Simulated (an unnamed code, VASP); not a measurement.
# Ta2N: VASP beside the unnamed code

```
Ta N
1.0
     5.26415    0.00000    0.00000
    -2.63207    4.55889    0.00000
     0.00000    0.00000    4.81828
Ta N
6 3
Direct
  0.65498 0.65498 0.75260
  0.00000 0.34502 0.75260
  0.34502 0.00000 0.75260
  0.34502 0.34502 0.24740
  0.00000 0.65498 0.24740
  0.65498 0.00000 0.24740
  0.66667 0.33333 0.50000
  0.33333 0.66667 0.50000
  0.00000 0.00000 0.00000
```

Alike in both runs: task single point; functional LDA; k mesh 9 × 9 × 8; occupations gaussian, width 0.15 eV; no spin polarisation.

|  | VASP | unnamed code |
| --- | --- | --- |
| version | VASP 6.6.1 | unnamed code |
| potentials or method | VASP PAW LDA potentials, release 64 (Ta_pv, N), cutoff 520 eV | scalar-relativistic, plane waves, PAW |
| valence electrons in the cell | 81 | 93 |

```csv
,VASP,unnamed code,unnamed code less VASP
gap on the k mesh at the Fermi level (eV),none,none,-
pressure (GPa),2.7,1.1,-1.59
"traceless stress, the component that is largest in VASP (GPa)",4.79,4.78,-0.012
rms of the force components (eV/Å),0.794,0.787,-0.0068
```

LDA's correlation is that of Perdew and Zunger in VASP and of Perdew and Wang (1992) in the unnamed code. Atom by atom the forces differ by 0.011 eV/Å (rms over components). A gap of «none» marks a metal or a gap that the smearing closes. VASP's potentials hold 81 valence electrons a cell and the unnamed code's 93, so a difference there can come from the potentials and not from the codes.

Neither program's run includes spin-orbit coupling.

Time and hardware:

|  | VASP | unnamed code |
| --- | --- | --- |
| wall time | not given | 8.1 s |
| run on | 1 core | 4 threads |
| processor | Intel Xeon Platinum 8124M (Skylake/Cascade Lake) | AMD EPYC 7R43 (Zen 3) |
| launch command | `mpirun -np 1 vasp_std > vasp.out` | `dft run input.yaml --threads 4 --pin off --max-ram 8192MiB --backend cpu --events-out ev --progress --plain --runs-dir out` |

Each run was timed once on a shared host, so it is rough. A time includes anything else that the run computed. The unnamed code was a development build.
